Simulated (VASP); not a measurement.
A run of VASP 6.6.1 is set up as follows.

File INCAR:

```
SYSTEM = Hf3C2
PREC = Accurate
ENCUT = 520
EDIFF = 1E-7
ISMEAR = 0
SIGMA = 0.1
LREAL = .False.
LASPH = .True.
NELM = 80
ALGO = Normal
ISIF = 2
LWAVE = .False.
LCHARG = .False.
GGA = PE
NBANDS = 27
```

The input KPOINTS:

```
regular mesh
0
Gamma
  6 6 6
  0 0 0
```

POSCAR

```
Hf3C2
1.0
    2.2867132500      1.3202345100      4.8426486400
   -2.2867132500      1.3202345100      4.8426486400
    0.0000000000     -2.6404690200      4.8426486400
Hf C
3 2
Direct
    0.5957440100      0.5957440100      0.5957440100
    0.4042559900      0.4042559900      0.4042559900
    0.0000000000      0.0000000000      0.0000000000
    0.2000460000      0.2000460000      0.2000460000
    0.7999540000      0.7999540000      0.7999540000
```

Potentials or basis: VASP PAW PBE potentials, release 64 (Hf_pv, C).

Run with:

```bash
$ cat potpaw_PBE.64/Hf_pv/POTCAR potpaw_PBE.64/C/POTCAR > POTCAR
$ mpirun -np 1 vasp_std > vasp.out
```

Problem. What does it give for the band gap on the k mesh?

Solution. Zero (bands 19 and 20 overlap by 0.22 eV).

Problem. Estimate the pressure.

Solution. -11.8 GPa.

Problem. What does it give for the largest force?

Solution. 1.254 eV/Å.

Stress tensor (GPa, compression positive):
```
 -6.16   0.00   0.00
  0.00  -6.16   0.00
  0.00   0.00 -23.14
```

Caveat: the stress differs along the axes, from -23 to -6 GPa; spin-orbit coupling is left out, which moves the levels of the heavy elements; forces of over 1 eV/Å act on the atoms, so gaps and moduli don't describe the material at rest.

Cost: the PBE single point behind this (5 atoms in its input) took 51 s (wall time) on one MPI rank of Intel Xeon 6975P-C (Granite Rapids). The host was shared with other jobs, which can slow a run.
